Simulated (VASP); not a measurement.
Wanted: the native input for a VASP 6.6.1 run.

```
Task                   : single point
Functional             : PBE
Potentials or basis    : VASP PAW PBE potentials, release 64 (Ga_d, N)
Cutoff                 : 520 eV
k mesh                 : 12 × 12 × 12
Occupations            : gaussian, width 0.05 eV
Spin                   : no spin polarisation
Dipole correction      : no
Further INCAR settings : ALGO = Normal; EDIFF = 1e-06; NBANDS = 16
```

The structure of GaN lies in POSCAR:

```
GaN
1.0
    0.8811465666      2.7693177807      2.7693177807
    2.7693177807      0.8811465666      2.7693177807
    2.7693177807      2.7693177807      0.8811465666
Ga N
1 1
Direct
    0.0000000000      0.0000000000      0.0000000000
    0.7500000000      0.7500000000      0.7500000000
```

This cell differs from its parent crystal: ratio of the length along [111] to the lengths across it x 1.7, volume and fractional coordinates fixed.

One way to write it, as run:

INCAR

```
ALGO     = Normal         # electronic algorithm
EDIFF    = 1E-6           # SCF threshold, eV
ENCUT    = 520            # plane-wave cutoff, eV
GGA      = PE             # functional
ISIF     = 2              # what is computed and relaxed
ISMEAR   = 0              # smearing method
LASPH    = True           # aspherical terms in the spheres
LCHARG   = True           # write CHGCAR
LELF     = True           # ELF
LREAL    = False          # projectors in reciprocal space
LVHAR    = True         
LWAVE    = False          # write WAVECAR
NBANDS   = 16             # bands
NELM     = 80             # most SCF steps
PREC     = Accurate       # precision mode
SIGMA    = 0.05           # smearing width, eV
```

KPOINTS

```
k-points
0
Gamma
  12 12 12
```

Potentials or basis: VASP PAW PBE potentials, release 64 (Ga_d, N).

Launch:

```console
$ cat potpaw_PBE.64/Ga_d/POTCAR potpaw_PBE.64/N/POTCAR > POTCAR
$ mpirun -np 1 vasp_std > vasp.out
```

Results of the run:

* Pressure: 53.1 GPa
* Largest force: 1.336 eV/Å
* Band gap on the k mesh: zero (band 9 reaches 6.59 eV, above the bottom of band 10 at 5.50 eV)

Caveat: forces of over 1 eV/Å act on the atoms, so gaps and moduli don't describe the material at rest.

Run time: 47 s on 1 thread of Intel(R) Xeon(R) 6975P-C (Granite Rapids), on a shared host, peak memory 0.22 GiB.
